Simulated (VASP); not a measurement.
# Sc2SiSe (R-3m) in VASP: a series of runs

Runs on Sc2SiSe. Level: PBE. Tasks: single point.

Program: VASP 6.6.1. These are calculated values, not measurements. Logs are shortened: lines on timing, memory, paths and dates and some standing lists are left out, and cuts for length are marked.

**1. The cell of the first run**

Symmetry: R-3m, No. 166, trigonal system. The conventional cell has a = 3.505 Å, b = 3.505 Å, c = 18.552 Å, α = 90.00°, β = 90.00°, γ = 120.00°. Within 3.2 Å of Sc (site symmetry 3m) lie 3 Si at 2.36 Å and 3 Se at 2.75 Å and 3 Sc at 3.18 Å. Within 3.1 Å of Si (site symmetry -3m) lie 6 Sc at 2.36 Å. Within 3.7 Å of Se (site symmetry -3m) lie 6 Sc at 2.75 Å and 6 Se at 3.51 Å and 6 Si at 3.70 Å.

The cell was generated, and may not be a known phase.

**2. Single point, PBE**

Contents of INCAR:

```
ALGO = Normal
EDIFF = 1E-6
ENCUT = 520
GGA = PE
ISIF = 2
ISMEAR = 0
LASPH = True
LCHARG = False
LREAL = False
LWAVE = False
NBANDS = 24
NELM = 60
PREC = Accurate
SIGMA = 0.1
```

Contents of KPOINTS:

```
k-points
0
Gamma
  6 6 6
```

Contents of POSCAR:

```
Sc2SiSe
1.0
    1.7525632400      1.0118428600      6.1838399600
   -1.7525632400      1.0118428600      6.1838399600
    0.0000000000     -2.0236857200      6.1838399600
Sc Si Se
2 1 1
Direct
    0.2326320000      0.2326320000      0.2326320000
    0.7673680000      0.7673680000      0.7673680000
    0.5000000000      0.5000000000      0.5000000000
    0.0000000000      0.0000000000      0.0000000000
```

Potentials or basis: VASP PAW PBE potentials, release 64 (Sc_sv, Si, Se).

Command:

```console
cat potpaw_PBE.64/Sc_sv/POTCAR potpaw_PBE.64/Si/POTCAR potpaw_PBE.64/Se/POTCAR > POTCAR
mpirun -np 1 vasp_std > vasp.out
```

OUTCAR:

```text
EDIFF = 1E-6
   ENCUT = 520
   GGA = PE
   ISIF = 2
   ISMEAR = 0
   LASPH = True
   LREAL = False
   NELM = 60
   PREC = Accurate

 ion  position               nearest neighbor table
   1  0.233  0.233  0.233-   3 2.36   3 2.36   3 2.36   4 2.75   4 2.75   4 2.75   2 3.18   2 3.18
                             2 3.18
   2  0.767  0.767  0.767-   3 2.36   3 2.36   3 2.36   4 2.75   4 2.75   4 2.75   1 3.18   1 3.18
                             1 3.18
   3  0.500  0.500  0.500-   1 2.36   1 2.36   2 2.36   2 2.36   1 2.36   2 2.36
   4  0.000  0.000  0.000-   2 2.75   2 2.75   1 2.75   1 2.75   2 2.75   1 2.75

  LATTYP: Found a trigonal (rhomboedric) cell.
 ALAT       =     6.5065490496
 COS(alpha) =     0.8548971386

  Lattice vectors:

 A1 = (   1.7525632400,   1.0118428600,   6.1838399600)
 A2 = (  -1.7525632400,   1.0118428600,   6.1838399600)
 A3 = (   0.0000000000,  -2.0236857200,   6.1838399600)

Analysis of symmetry for initial positions (statically):
=====================================================================
 Subroutine PRICEL returns:
 Original cell was already a primitive cell.

 Routine SETGRP: Setting up the symmetry group for a
 trigonal (rhombohedral) supercell.

 Subroutine GETGRP returns: Found 12 space group operations
 (whereof 12 operations were pure point group operations)
 out of a pool of 12 trial point group operations.

The static configuration has the point symmetry D_3d.

Analysis of symmetry for dynamics (positions and initial velocities):
=====================================================================
 Subroutine PRICEL returns:
 Original cell was already a primitive cell.

 Routine SETGRP: Setting up the symmetry group for a
 trigonal (rhombohedral) supercell.

 Subroutine GETGRP returns: Found 12 space group operations
 (whereof 12 operations were pure point group operations)
 out of a pool of 12 trial point group operations.

The dynamic configuration has the point symmetry D_3d.

 Subroutine INISYM returns: Found 12 space group operations
 (whereof 12 operations are pure point group operations),
 and found     1 'primitive' translations

----------------------------------------------------------------------------------------

                                     Primitive cell

  volume of cell :      65.7955

  direct lattice vectors                    reciprocal lattice vectors
     1.752563240  1.011842860  6.183839960     0.285296410  0.164715959  0.053903939
    -1.752563240  1.011842860  6.183839960    -0.285296410  0.164715959  0.053903939
     0.000000000 -2.023685720  6.183839960     0.000000000 -0.329431917  0.053903939

  length of vectors
     6.506549050  6.506549050  6.506549050     0.333812856  0.333812856  0.333812856

  position of ions in fractional coordinates (direct lattice)
     0.232632000  0.232632000  0.232632000
     0.767368000  0.767368000  0.767368000
     0.500000000  0.500000000  0.500000000
     0.000000000  0.000000000  0.000000000

  ion indices of the primitive-cell ions
   primitive index   ion index
                 1           1
                 2           2
                 3           3
                 4           4

----------------------------------------------------------------------------------------

 KPOINTS: k-points

Automatic generation of k-mesh.
 Grid dimensions read from file:
 generate k-points for:    6    6    6

 Generating k-lattice:

  Cartesian coordinates                     Fractional coordinates (reciprocal lattice)
     0.047549402  0.027452660  0.008983990     0.166666667 -0.000000000  0.000000000
    -0.047549402  0.027452660  0.008983990    -0.000000000  0.166666667  0.000000000
     0.000000000 -0.054905320  0.008983990     0.000000000  0.000000000  0.166666667

  Length of vectors
     0.055635476  0.055635476  0.055635476

  Shift w.r.t. Gamma in fractional coordinates (k-lattice)
     0.000000000  0.000000000  0.000000000

 Subroutine IBZKPT returns following result:
 ===========================================

 Found     32 irreducible k-points:

 Following reciprocal coordinates:
            Coordinates               Weight
  0.000000  0.000000  0.000000      1.000000
  0.166667 -0.000000  0.000000      6.000000
  0.333333 -0.000000 -0.000000      6.000000
  0.500000  0.000000  0.000000      3.000000
  0.166667  0.166667  0.000000      6.000000
  0.333333  0.166667  0.000000     12.000000
[... 16 lines left out ...]
  0.500000  0.500000  0.166667      6.000000
 -0.333333  0.500000  0.166667     12.000000
 [... further k-points ...]
   k-points           NKPTS =     32   k-points in BZ     NKDIM =     32   number of bands    NBANDS=     24
   number of dos      NEDOS =    301   number of ions     NIONS =      4
   total plane-waves  NPLWV = 110592
   dimension x,y,z NGX =    48 NGY =   48 NGZ =   48
   dimension x,y,z NGXF=    96 NGYF=   96 NGZF=   96
   ions per type =               2   1   1
   NGX,Y,Z   is equivalent  to a cutoff of  12.26, 12.26, 12.26 a.u.
   NGXF,Y,Z  is equivalent  to a cutoff of  24.53, 24.53, 24.53 a.u.
 SYSTEM =  unknown system
   PREC   = accura    normal or accurate (medium, high low for compatibility)
   ISTART =      0    job   : 0-new  1-cont  2-samecut
   ICHARG =      2    charge: 1-file 2-atom 10-const
   ISPIN  =      1    spin polarized calculation?
   LNONCOLLINEAR =      F non collinear calculations
   LSORBIT =      F    spin-orbit coupling
   LASPH  =      T    aspherical Exc in radial PAW
   ENCUT  =  520.0 eV  38.22 Ry    6.18 a.u.  12.10 12.10 12.10*2*pi/ulx,y,z
   NELM   =     60;   NELMIN=  2; NELMDL= -5     # of ELM steps
   EDIFF  = 0.1E-05   stopping-criterion for ELM
   LREAL  =      F    real-space projection
   EDIFFG = 0.1E-04   stopping-criterion for IOM
   NSW    =      0    number of steps for IOM
   IBRION =     -1    ionic relax: 0-MD 1-quasi-New 2-CG
   NFREE  =      0    steps in history (QN), initial steepest desc. (CG)
   ISIF   =      2    stress and relaxation
   ISYM   =      2    0-nonsym 1-usesym 2-fastsym
   POTIM  = 0.5000    time-step for ionic-motion
   TEBEG  =    0.0;   TEEND  =   0.0 temperature during run
   PSTRESS=    0.0 pullay stress
   NELECT =      32.0000    total number of electrons
   NUPDOWN=      -1.0000    fix difference up-down
   EMIN   =  10.00;   EMAX   =-10.00  energy-range for DOS
   EFERMI =   0.00;   METHOD = LEGACY
   ISMEAR =     0;   SIGMA  =   0.10  broadening in eV -4-tet -1-fermi 0-gaus
   EFERMI_NEDOS =   21; number of points for ismear=-14 and -15
   IALGO  =     38    algorithm
   IMIX   =      4    mixing-type and parameters
     AMIX     =   0.40;   BMIX     =  1.00
     AMIX_MAG =   1.60;   BMIX_MAG =  1.00
  volume/ion in A,a.u.               =      16.45       111.00
  Fermi-wavevector in a.u.,A,eV,Ry     =   1.287437  2.432904 22.551584  1.657495
  Thomas-Fermi vector in A             =   2.419452
   LORBIT       =      0    0 simple, 1 ext, 2 COOP (PROOUT), +10 PAW based schemes
   GGA     = PE    functional components
   LHFCALC =     F    Hartree Fock is set to
   AEXX    =    0.0000 exact exchange contribution
   IVDW    =     0    specifies the selected vdW correction
   LEPSILON=     F    determine dielectric tensor
   LRPA    =     F    only Hartree local field effects (RPA)
 non-spin polarized calculation
 Gauss-broadening in eV      SIGMA  =   0.10
  energy-cutoff  :      520.00
  volume of cell :       65.80
 maximum number of plane-waves:      1808
   NGX = 25   NGY = 25   NGZ = 25

 number of electron      31.9999998 magnetization

 Free energy of the ion-electron system (eV)
  ---------------------------------------------------
  ext. energy  EPLUGINS =         0.00000000
  ---------------------------------------------------
  free energy    TOTEN  =       -23.28856406 eV

  energy without entropy =      -23.27852862  energy(sigma->0) =      -23.28354634

 E-fermi :   6.3905     XC(G=0): -11.2019

 val. band max:        6.3640436325   @ k =   0.3333   0.3333   0.3333
 cond. band min:       6.4018159852   @ k =   0.0000   0.0000   0.0000
 fundamental gap:      0.0377723528
 Fermi energy:         6.3904710403

 k-point     1 :       0.0000    0.0000    0.0000
  band No.  band energies     occupation
      1     -41.7325      2.00000
      2     -41.6773      2.00000
      3     -20.6613      2.00000
      4     -20.4123      2.00000
      5     -20.4123      2.00000
      6     -20.3534      2.00000
[... 16 lines left out ...]
     23      10.4843      0.00000
     24      11.7529      0.00000

 k-point     2 :       0.1667   -0.0000    0.0000
  band No.  band energies     occupation
      1     -41.7238      2.00000
      2     -41.6754      2.00000
      3     -20.6407      2.00000
      4     -20.4791      2.00000
      5     -20.4311      2.00000
      6     -20.4010      2.00000
[... 16 lines left out ...]
     23      10.6542      0.00000
     24      12.1285      0.00000

 k-point     3 :       0.3333   -0.0000   -0.0000
  band No.  band energies     occupation
      1     -41.7045      2.00000
      2     -41.6737      2.00000
      3     -20.6370      2.00000
      4     -20.5864      2.00000
      5     -20.4660      2.00000
      6     -20.4524      2.00000
[... 16 lines left out ...]
     23      11.2366      0.00000
     24      11.7792      0.00000

 k-point     4 :       0.5000    0.0000    0.0000
  band No.  band energies     occupation
      1     -41.6920      2.00000
      2     -41.6756      2.00000
      3     -20.6783      2.00000
      4     -20.6223      2.00000
      5     -20.4826      2.00000
      6     -20.4305      2.00000
[... 16 lines left out ...]
     23      11.1671      0.00000
     24      11.5343      0.00000

 k-point     5 :       0.1667    0.1667    0.0000
  band No.  band energies     occupation
      1     -41.7237      2.00000
      2     -41.6755      2.00000
      3     -20.6392      2.00000
      4     -20.4811      2.00000
      5     -20.4321      2.00000
      6     -20.3994      2.00000
[... 451 lines left out ...]
 k-point    22 :      -0.1667    0.3333    0.1667
  band No.  band energies     occupation
      1     -41.6926      2.00000
      2     -41.6749      2.00000
      3     -20.6536      2.00000
      4     -20.6064      2.00000
      5     -20.5255      2.00000
      6     -20.4334      2.00000
[... 16 lines left out ...]
     23      10.8734      0.00000
     24      11.4982      0.00000

 k-point    23 :       0.5000    0.5000    0.1667
  band No.  band energies     occupation
      1     -41.7041      2.00000
      2     -41.6740      2.00000
      3     -20.6426      2.00000
      4     -20.5983      2.00000
      5     -20.4692      2.00000
      6     -20.4325      2.00000
[... 16 lines left out ...]
     23      10.8864      0.00000
     24      12.4391      0.00000

 k-point    24 :      -0.3333    0.5000    0.1667
  band No.  band energies     occupation
      1     -41.6923      2.00000
      2     -41.6753      2.00000
      3     -20.6585      2.00000
      4     -20.6117      2.00000
      5     -20.5233      2.00000
      6     -20.4284      2.00000
[... 16 lines left out ...]
     23      11.3230      0.00000
     24      11.8915      0.00000

 [... further k-points ...]
[... 5 lines left out ...]
  --------------------------------------------------------------------------------------
  -------------------------------------------------------------------------------------
  Total       15.9642944     15.9642945     13.6376153      0.0000000      0.0000000      0.0000000
  in kB      388.7443145    388.7443157    332.0876735      0.0000000      0.0000000      0.0000000
  external PRESSURE =     369.8587679 kB  Pullay stress =       0.0000000 kB

 VOLUME and BASIS-vectors are now :
 -----------------------------------------------------------------------------
  energy-cutoff  :      520.00
  volume of cell :       65.80
      direct lattice vectors                 reciprocal lattice vectors
     1.752563240  1.011842860  6.183839960     0.285296410  0.164715959  0.053903939
    -1.752563240  1.011842860  6.183839960    -0.285296410  0.164715959  0.053903939
     0.000000000 -2.023685720  6.183839960     0.000000000 -0.329431917  0.053903939

 POSITION                                       TOTAL-FORCE (eV/Angst)
 -----------------------------------------------------------------------------------
      0.00000      0.00000      4.31568         0.000000     -0.000000      5.722231
      0.00000      0.00000     14.23584         0.000000      0.000000     -5.722231
      0.00000      0.00000      9.27576        -0.000000     -0.000000      0.000000
      0.00000      0.00000      0.00000         0.000000      0.000000      0.000000
 -----------------------------------------------------------------------------------
    total drift:                                0.000000     -0.000000      0.000000

  FREE ENERGIE OF THE ION-ELECTRON SYSTEM (eV)
  ---------------------------------------------------
  free  energy   TOTEN  =       -23.2885640577 eV

  energy  without entropy=      -23.2785286199  energy(sigma->0) =      -23.28354634
```

Run time: 59 s. Hardware: 1 thread of Intel Xeon 6975P-C (Granite Rapids), shared host; peak memory 0.34 GiB.

What came out:

```
Free energy            : -23.2886 eV
Pressure               : 37.0 GPa
Largest force          : 5.722 eV/Å
Band gap on the k mesh : zero (bands 16 and 17 overlap by 1.32 eV)
```

Forces in eV/Å, atoms in the order of the input:
```
Sc   0.000  0.000  5.722
Sc   0.000  0.000 -5.722
Si   0.000  0.000  0.000
Se   0.000  0.000  0.000
```

Caveat: the stress differs along the axes, from 33 to 39 GPa; forces of over 1 eV/Å act on the atoms, so gaps and moduli don't describe the material at rest.

(Continued in part 2 of 2.)

The gap in the log of VASP goes by the Fermi energy; the results here count the filled bands.